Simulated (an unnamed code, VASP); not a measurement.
# One calculation of Ta, two programs

File INCAR:

```
ALGO = Fast ; EDIFF = 1E-6
ENCUT = 520 ; GGA = PE
ISIF = 2 ; ISMEAR = 0
LASPH = T ; LCHARG = F
LREAL = F ; LWAVE = F
NBANDS = 12 ; NELM = 60
PREC = Accurate ; SIGMA = 0.15
```

Contents of KPOINTS:

```
k-points
0
Gamma
  26 26 26
```

File POSCAR:

```
Ta
1.0
   -1.5266432345      1.5266432345      1.5266432345
    1.5266432345     -1.5266432345      1.5266432345
    1.5266432345      1.5266432345     -1.5266432345
Ta
1
Direct
    0.0000000000      0.0000000000      0.0000000000
```

Input for the unnamed code:

```yaml
crystal:
  lattice:
    - [-1.5266432345, 1.5266432345, 1.5266432345]
    - [1.5266432345, -1.5266432345, 1.5266432345]
    - [1.5266432345, 1.5266432345, -1.5266432345]
  atoms:
    - { symbol: Ta, position: [0.0, 0.0, 0.0] }
basis:
  ecutwfc: 420
kpoints:
  mp_grid: { grid: [26, 26, 26] }
hamiltonian:
  xc: pbe
scf:
  occupations: { method: gaussian, width: 0.15 }
output:
  forces: true
  stress: true
  eigenvalues: true
```

Change from the starting cell: strain -0.080 along x and y, -0.080 along z, atoms carried along.

Alike in both runs: task single point; functional PBE; k mesh 26 × 26 × 26; occupations gaussian, width 0.15 eV; no spin polarisation.

```csv
,VASP,unnamed code
version,VASP 6.6.1,unnamed code
potentials or method,"VASP PAW PBE potentials, release 64 (Ta_pv)","scalar-relativistic, plane waves, PAW"
plane-wave cutoff (eV),520,420
valence electrons in the cell,11,13
```

|  | VASP | unnamed code | unnamed code less VASP |
| --- | --- | --- | --- |
| gap on the k mesh at the Fermi level (eV) | none | none | - |
| pressure (GPa) | 78.7 | 77.7 | -0.96 |

A gap of «none» marks a metal or a gap that the smearing closes. Both programs put the cell under a high pressure, so it lies far from rest at this level. VASP's potentials hold 11 valence electrons a cell and the unnamed code's 13, so a difference there can come from the potentials and not from the codes.

Spin-orbit coupling is off throughout. Noted on VASP's run: the cell as given lies far from equilibrium.

Time and hardware:

|  | unnamed code | VASP |
| --- | --- | --- |
| wall time | 3.6 s | not given |
| run on | 2 threads | 1 core |
| processor | Intel Xeon at 2.5 GHz (Skylake/Cascade Lake) | Intel Xeon 8259CL |
| launch command | `dft run input.yaml --threads 2 --pin off --max-ram 5120MiB --backend cpu --events-out ev --progress --plain --runs-dir out` | `mpirun -np 1 vasp_std > vasp.out` |

Each run was timed once on a host shared with other jobs, which can slow it. A run may also have computed things that aren't shown. The unnamed code was a development build.
